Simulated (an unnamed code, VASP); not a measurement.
CsH in VASP and in the unnamed code

Contents of INCAR:

```
SYSTEM = CsH
ALGO = Normal ; EDIFF = 1E-6
ENCUT = 500 ; GGA = PE
GGA_COMPAT = .False. ; ISIF = 2
ISMEAR = 0 ; LASPH = .True.
LCHARG = .True. ; LELF = .True.
LREAL = .False. ; LVHAR = .True.
LWAVE = .False. ; NBANDS = 12
NELM = 120 ; PREC = Accurate
SIGMA = 0.01
```

KPOINTS

```
k-points
0
Gamma
  6 6 6
  0 0 0
```

Contents of POSCAR:

```
CsH
1.0
    0.0000000000      3.4951746631      3.4951746631
    3.4951746631      0.0000000000      3.4951746631
    3.4951746631      3.4951746631      0.0000000000
Cs H
1 1
Direct
    0.0000000000      0.0000000000      0.0000000000
    0.2500000000      0.2500000000      0.2500000000
```

Input for the unnamed code:

```yaml
crystal:
  lattice:
    - [0.0, 3.4951746631, 3.4951746631]
    - [3.4951746631, 0.0, 3.4951746631]
    - [3.4951746631, 3.4951746631, 0.0]
  atoms:
    - { symbol: Cs, position: [0.0, 0.0, 0.0] }
    - { symbol: H, position: [0.25, 0.25, 0.25] }
kpoints:
  mp_grid: { grid: [6, 6, 6] }
  band_path:
    path:
      - [0.0, 0.0, 0.0]
      - [-0.5, -0.5, 0.0]
      - [-0.375, -0.375, 0.25]
      - [-0.375, 0.0, 0.375]
      - [0.0, 0.0, 0.5]
      - [-0.5, -0.25, 0.25]
      - [0.25, -0.5, -0.25]
      - [0.0, 0.5, 0.5]
    npoints: 1
hamiltonian:
  xc: pbe
scf:
  occupations: { method: fixed }
  n_extra_bands: 4
output:
  forces: true
  stress: true
  eigenvalues: true
```

Alike in both runs: task single point; functional PBE; k mesh 6 × 6 × 6; no spin polarisation.

|  | VASP | unnamed code |
| --- | --- | --- |
| version | VASP 6.6.1 | unnamed code |
| potentials or method | VASP PAW PBE potentials, release 64 (Cs_sv, H) | plane waves, PAW |
| plane-wave cutoff (eV) | 500 | 420 |
| occupations | gaussian, width 0.01 eV | fixed |
| valence electrons in the cell | 10 | 10 |

```tsv
	VASP	unnamed code	unnamed code less VASP
gap on the k mesh at the Fermi level (eV)	2.88	2.88	+0.002
pressure (GPa)	0.0	0.0	+0.01
```

Neither program's run includes spin-orbit coupling.

How long it took:

- unnamed code: 1.1 s of wall time on 2 threads of an Arm Neoverse V2, started by `dft run input.yaml --threads 2 --pin off --max-ram 2764MiB --backend cpu --events-out ev --progress --plain --runs-dir out`.

Each run was timed once on a shared host, so it is rough. A run may also have computed things that aren't shown. The unnamed code was a development build.
